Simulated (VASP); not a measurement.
# Na (Im-3m) in VASP: single point with LDA

Aim: the single point of Na with LDA.

Program: VASP 6.6.1. These are calculated values, not measurements. Logs are shortened: lines on timing, memory, paths and dates and some standing lists are left out, and cuts for length are marked.

### Step 1. The cell of the first run

The structure is cubic, space group Im-3m (No. 229). The conventional cell has a = 4.076 Å, b = 4.076 Å, c = 4.076 Å, α = 90.00°, β = 90.00°, γ = 90.00°. Na (site symmetry m-3m) has 14 Na at 3.53 to 4.08 Å within 4.6 Å.

### Step 2. Single point, LDA (33.85 Å³/atom)

INCAR

```
PREC = Accurate ; ENCUT = 500
EDIFF = 1E-6 ; ISMEAR = 0
SIGMA = 0.05 ; LREAL = F
LASPH = T ; NELM = 120
ALGO = Normal ; ISIF = 2
LWAVE = F ; LCHARG = T
LELF = T ; LVHAR = T
NBANDS = 10 ; GGA_COMPAT = F
```

KPOINTS

```
Automatic mesh
0
Gamma
  14 14 14
```

POSCAR

```
Na
1.0
   -2.0378078810      2.0378078810      2.0378078810
    2.0378078810     -2.0378078810      2.0378078810
    2.0378078810      2.0378078810     -2.0378078810
Na
1
Direct
    0.0000000000      0.0000000000      0.0000000000
```

Potentials or basis: VASP PAW LDA potentials, release 64 (Na_pv).

Command:

```
$ cat potpaw_LDA.64/Na_pv/POTCAR > POTCAR
$ mpirun -np 1 vasp_std > vasp.out
```

OUTCAR:

```text
PREC = Accurate
   ENCUT = 500
   EDIFF = 1E-6
   ISMEAR = 0
   LREAL = F
   LASPH = T
   NELM = 120
   ISIF = 2

 ion  position               nearest neighbor table
   1  0.000  0.000  0.000-

  LATTYP: Found a body centered cubic cell.
 ALAT       =     4.0756157620

  Lattice vectors:

 A1 = (  -2.0378078810,   2.0378078810,   2.0378078810)
 A2 = (   2.0378078810,  -2.0378078810,   2.0378078810)
 A3 = (   2.0378078810,   2.0378078810,  -2.0378078810)

Analysis of symmetry for initial positions (statically):
=====================================================================
 Subroutine PRICEL returns:
 Original cell was already a primitive cell.

 Routine SETGRP: Setting up the symmetry group for a
 body centered cubic supercell.

 Subroutine GETGRP returns: Found 48 space group operations
 (whereof 48 operations were pure point group operations)
 out of a pool of 48 trial point group operations.

The static configuration has the point symmetry O_h .

Analysis of symmetry for dynamics (positions and initial velocities):
=====================================================================
 Subroutine PRICEL returns:
 Original cell was already a primitive cell.

 Routine SETGRP: Setting up the symmetry group for a
 body centered cubic supercell.

 Subroutine GETGRP returns: Found 48 space group operations
 (whereof 48 operations were pure point group operations)
 out of a pool of 48 trial point group operations.

The dynamic configuration has the point symmetry O_h .

 Subroutine INISYM returns: Found 48 space group operations
 (whereof 48 operations are pure point group operations),
 and found     1 'primitive' translations

----------------------------------------------------------------------------------------

                                     Primitive cell

  volume of cell :      33.8493

  direct lattice vectors                    reciprocal lattice vectors
    -2.037807881  2.037807881  2.037807881     0.000000000  0.245361697  0.245361697
     2.037807881 -2.037807881  2.037807881     0.245361697  0.000000000  0.245361697
     2.037807881  2.037807881 -2.037807881     0.245361697  0.245361697  0.000000000

  length of vectors
     3.529586786  3.529586786  3.529586786     0.346993840  0.346993840  0.346993840

  position of ions in fractional coordinates (direct lattice)
     0.000000000  0.000000000  0.000000000

  ion indices of the primitive-cell ions
   primitive index   ion index
                 1           1

----------------------------------------------------------------------------------------

 KPOINTS: Automatic mesh

Automatic generation of k-mesh.
 Grid dimensions read from file:
 generate k-points for:   14   14   14

 Generating k-lattice:

  Cartesian coordinates                     Fractional coordinates (reciprocal lattice)
     0.000000000  0.017525836  0.017525836     0.071428571  0.000000000  0.000000000
     0.017525836  0.000000000  0.017525836     0.000000000  0.071428571  0.000000000
     0.017525836  0.017525836  0.000000000     0.000000000  0.000000000  0.071428571

  Length of vectors
     0.024785274  0.024785274  0.024785274

  Shift w.r.t. Gamma in fractional coordinates (k-lattice)
     0.000000000  0.000000000  0.000000000

 Subroutine IBZKPT returns following result:
 ===========================================

 Found    104 irreducible k-points:

 Following reciprocal coordinates:
            Coordinates               Weight
  0.000000  0.000000  0.000000      1.000000
  0.071429  0.000000  0.000000     12.000000
  0.142857  0.000000  0.000000     12.000000
  0.214286  0.000000  0.000000     12.000000
  0.285714  0.000000  0.000000     12.000000
  0.357143  0.000000  0.000000     12.000000
[... 16 lines left out ...]
  0.285714  0.285714  0.000000     24.000000
  0.357143  0.285714  0.000000     24.000000
 [... further k-points ...]
   k-points           NKPTS =    104   k-points in BZ     NKDIM =    104   number of bands    NBANDS=     10
   number of dos      NEDOS =    301   number of ions     NIONS =      1
   total plane-waves  NPLWV =  21952
   dimension x,y,z NGX =    28 NGY =   28 NGZ =   28
   dimension x,y,z NGXF=    56 NGYF=   56 NGZF=   56
   ions per type =               1
   NGX,Y,Z   is equivalent  to a cutoff of  13.19, 13.19, 13.19 a.u.
   NGXF,Y,Z  is equivalent  to a cutoff of  26.38, 26.38, 26.38 a.u.
 SYSTEM =  unknown system
   PREC   = accura    normal or accurate (medium, high low for compatibility)
   ISTART =      0    job   : 0-new  1-cont  2-samecut
   ICHARG =      2    charge: 1-file 2-atom 10-const
   ISPIN  =      1    spin polarized calculation?
   LNONCOLLINEAR =      F non collinear calculations
   LSORBIT =      F    spin-orbit coupling
   LASPH  =      T    aspherical Exc in radial PAW
   ENCUT  =  500.0 eV  36.75 Ry    6.06 a.u.   6.44  6.44  6.44*2*pi/ulx,y,z
   NELM   =    120;   NELMIN=  2; NELMDL= -5     # of ELM steps
   EDIFF  = 0.1E-05   stopping-criterion for ELM
   LREAL  =      F    real-space projection
   EDIFFG = 0.1E-04   stopping-criterion for IOM
   NSW    =      0    number of steps for IOM
   IBRION =     -1    ionic relax: 0-MD 1-quasi-New 2-CG
   NFREE  =      0    steps in history (QN), initial steepest desc. (CG)
   ISIF   =      2    stress and relaxation
   ISYM   =      2    0-nonsym 1-usesym 2-fastsym
   POTIM  = 0.5000    time-step for ionic-motion
   TEBEG  =    0.0;   TEEND  =   0.0 temperature during run
   PSTRESS=    0.0 pullay stress
   NELECT =       7.0000    total number of electrons
   NUPDOWN=      -1.0000    fix difference up-down
   EMIN   =  10.00;   EMAX   =-10.00  energy-range for DOS
   EFERMI =   0.00;   METHOD = LEGACY
   ISMEAR =     0;   SIGMA  =   0.05  broadening in eV -4-tet -1-fermi 0-gaus
   EFERMI_NEDOS =   21; number of points for ismear=-14 and -15
   IALGO  =     38    algorithm
   IMIX   =      4    mixing-type and parameters
     AMIX     =   0.40;   BMIX     =  1.00
     AMIX_MAG =   1.60;   BMIX_MAG =  1.00
  volume/ion in A,a.u.               =      33.85       228.43
  Fermi-wavevector in a.u.,A,eV,Ry     =   0.968109  1.829461 12.751858  0.937235
  Thomas-Fermi vector in A             =   2.098051
   LORBIT       =      0    0 simple, 1 ext, 2 COOP (PROOUT), +10 PAW based schemes
   GGA     = CA    functional components
   LHFCALC =     F    Hartree Fock is set to
   AEXX    =    0.0000 exact exchange contribution
   IVDW    =     0    specifies the selected vdW correction
   LEPSILON=     F    determine dielectric tensor
   LRPA    =     F    only Hartree local field effects (RPA)
 non-spin polarized calculation
 Gauss-broadening in eV      SIGMA  =   0.05
  energy-cutoff  :      500.00
  volume of cell :       33.85
 maximum number of plane-waves:       889
 NGX is ok and might be reduce to    28

 number of electron       7.0000009 magnetization

 Free energy of the ion-electron system (eV)
  ---------------------------------------------------
  ext. energy  EPLUGINS =         0.00000000
  ---------------------------------------------------
  free energy    TOTEN  =        -1.45370839 eV

  energy without entropy =       -1.45257366  energy(sigma->0) =       -1.45314103

 E-fermi :   0.3859     XC(G=0):  -6.9882

 val. band max:        0.3695663567   @ k =  -0.3571   0.4286   0.1429
 cond. band min:       0.4553789381   @ k =   0.3571   0.0714   0.0714
 fundamental gap:      0.0858125814
 Fermi energy:         0.3858507381

 k-point     1 :       0.0000    0.0000    0.0000
  band No.  band energies     occupation
      1     -24.4503      2.00000
      2     -24.4503      2.00000
      3     -24.4503      2.00000
      4      -3.0545      2.00000
      5      12.6549      0.00000
      6      12.6549      0.00000
      7      12.6549      0.00000
      8      13.8182      0.00000
      9      13.8182      0.00000
     10      14.5177      0.00000

 k-point     2 :       0.0714    0.0000    0.0000
  band No.  band energies     occupation
      1     -24.4529      2.00000
      2     -24.4512      2.00000
      3     -24.4503      2.00000
      4      -2.9585      2.00000
      5      11.4808      0.00000
      6      12.0859      0.00000
      7      12.3175      0.00000
      8      13.0863      0.00000
      9      13.2530      0.00000
     10      14.7933      0.00000

 k-point     3 :       0.1429    0.0000    0.0000
  band No.  band energies     occupation
      1     -24.4599      2.00000
      2     -24.4535      2.00000
      3     -24.4503      2.00000
      4      -2.6719      2.00000
      5       9.5355      0.00000
      6      11.2081      0.00000
      7      11.7094      0.00000
      8      12.2230      0.00000
      9      12.9615      0.00000
     10      14.8757      0.00000

 k-point     4 :       0.2143    0.0000    0.0000
  band No.  band energies     occupation
      1     -24.4700      2.00000
      2     -24.4568      2.00000
      3     -24.4503      2.00000
      4      -2.1982      2.00000
      5       7.6489      0.00000
      6      10.4285      0.00000
      7      11.1383      0.00000
      8      11.5040      0.00000
      9      12.5440      0.00000
     10      15.2151      0.00000
[... 222 lines left out ...]
 k-point    22 :       0.3571    0.2143    0.0000
  band No.  band energies     occupation
      1     -24.4932      2.00000
      2     -24.4742      2.00000
      3     -24.4555      2.00000
      4       1.4026      0.00000
      5       2.7225      0.00000
      6       5.2588      0.00000
      7       9.0424      0.00000
      8      12.4258      0.00000
      9      14.7400      0.00000
     10      15.5886      0.00000

 k-point    23 :       0.2857    0.2857    0.0000
  band No.  band energies     occupation
      1     -24.4905      2.00000
      2     -24.4770      2.00000
      3     -24.4562      2.00000
      4       1.3285      0.00000
      5       3.4881      0.00000
      6       4.3280      0.00000
      7       8.9551      0.00000
      8      13.1272      0.00000
      9      13.9763      0.00000
     10      15.9713      0.00000

 k-point    24 :       0.3571    0.2857    0.0000
  band No.  band energies     occupation
      1     -24.4885      2.00000
      2     -24.4807      2.00000
      3     -24.4565      2.00000
      4       2.2273      0.00000
      5       2.6615      0.00000
      6       4.0139      0.00000
      7       8.8698      0.00000
      8      13.3101      0.00000
      9      14.2476      0.00000
     10      15.4065      0.00000

 [... further k-points ...]

------------------------ aborting loop because EDIFF is reached ----------------------------------------

  FORCE on cell =-STRESS in cart. coord.  units (eV):
  Direction    XX          YY          ZZ          XY          YZ          ZX
  --------------------------------------------------------------------------------------
  -------------------------------------------------------------------------------------
  Total       -0.0418060     -0.0418060     -0.0418060     -0.0000000     -0.0000000      0.0000000
  in kB       -1.9787884     -1.9787884     -1.9787884     -0.0000000     -0.0000000      0.0000000
  external PRESSURE =      -1.9787884 kB  Pullay stress =       0.0000000 kB

 VOLUME and BASIS-vectors are now :
 -----------------------------------------------------------------------------
  energy-cutoff  :      500.00
  volume of cell :       33.85
      direct lattice vectors                 reciprocal lattice vectors
    -2.037807881  2.037807881  2.037807881     0.000000000  0.245361697  0.245361697
     2.037807881 -2.037807881  2.037807881     0.245361697  0.000000000  0.245361697
     2.037807881  2.037807881 -2.037807881     0.245361697  0.245361697  0.000000000

 POSITION                                       TOTAL-FORCE (eV/Angst)
 -----------------------------------------------------------------------------------
      0.00000      0.00000      0.00000         0.000000      0.000000      0.000000
 -----------------------------------------------------------------------------------
    total drift:                               -0.000000     -0.000000     -0.000000

  FREE ENERGIE OF THE ION-ELECTRON SYSTEM (eV)
  ---------------------------------------------------
  free  energy   TOTEN  =        -1.4537083915 eV

  energy  without entropy=       -1.4525736596  energy(sigma->0) =       -1.45314103
```

It took 26 s on 1 thread of Intel Xeon 8481C, shared host; peak memory 0.15 GiB.

What came out:

* Free energy: -1.4537 eV
* Pressure: -0.2 GPa
* Band gap on the k mesh: zero (an odd number of electrons rules out a gap without spin polarisation)

Levels at points of the mesh, in eV from the Fermi level:
```
           k point  band 1  band 2  band 3  band 4  band 5  band 6  band 7  band 8
(0.00, 0.00, 0.00)  -24.84  -24.84  -24.84   -3.44   12.27   12.27   12.27   13.43
(0.50, 0.00, 0.00)  -24.89  -24.85  -24.84    0.84    1.32    8.61    9.69    9.84
(0.50, 0.50, 0.50)  -24.87  -24.87  -24.87    4.77    4.77    5.20    5.20    5.20
```

The gap in the log of VASP goes by the Fermi energy; the results here count the filled bands.